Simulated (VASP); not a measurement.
Here is a VASP 6.6.1 calculation.

File INCAR:

```
SYSTEM = ZnSe
  ALGO = Normal
  EDIFF = 1E-6
  ENCUT = 500
  GGA_COMPAT = .False.
  ISIF = 2
  ISMEAR = 0
  LASPH = .True.
  LCHARG = .True.
  LELF = .True.
  LREAL = .False.
  LVHAR = .True.
  LWAVE = .False.
  NBANDS = 16
  NELM = 120
  PREC = Accurate
  SIGMA = 0.01
```

Contents of KPOINTS:

```
k-points
0
Gamma
  10 10 10
  0 0 0
```

The input POSCAR:

```
ZnSe
1.0
    0.0000000000      2.7184863105      2.7184863105
    2.7184863105      0.0000000000      2.7184863105
    2.7184863105      2.7184863105      0.0000000000
Zn Se
1 1
Direct
    0.0000000000      0.0000000000      0.0000000000
    0.7500000000      0.7500000000      0.7500000000
```

Potentials or basis: VASP PAW LDA potentials, release 64 (Zn, Se).

Run with:

```sh
$ cat potpaw_LDA.64/Zn/POTCAR potpaw_LDA.64/Se/POTCAR > POTCAR
$ mpirun -np 1 vasp_std > vasp.out
```

Q: Estimate the pressure.

A: 6.5 GPa.

Q: What does it give for the band gap on the k mesh?

A: 1.60 eV.

Caveat: the cell stands under pressure.

Timing: the LDA single point behind this (2 atoms in its input) needed 24 s (wall time) on one MPI rank of Intel Xeon 8481C. The host was shared with other jobs.
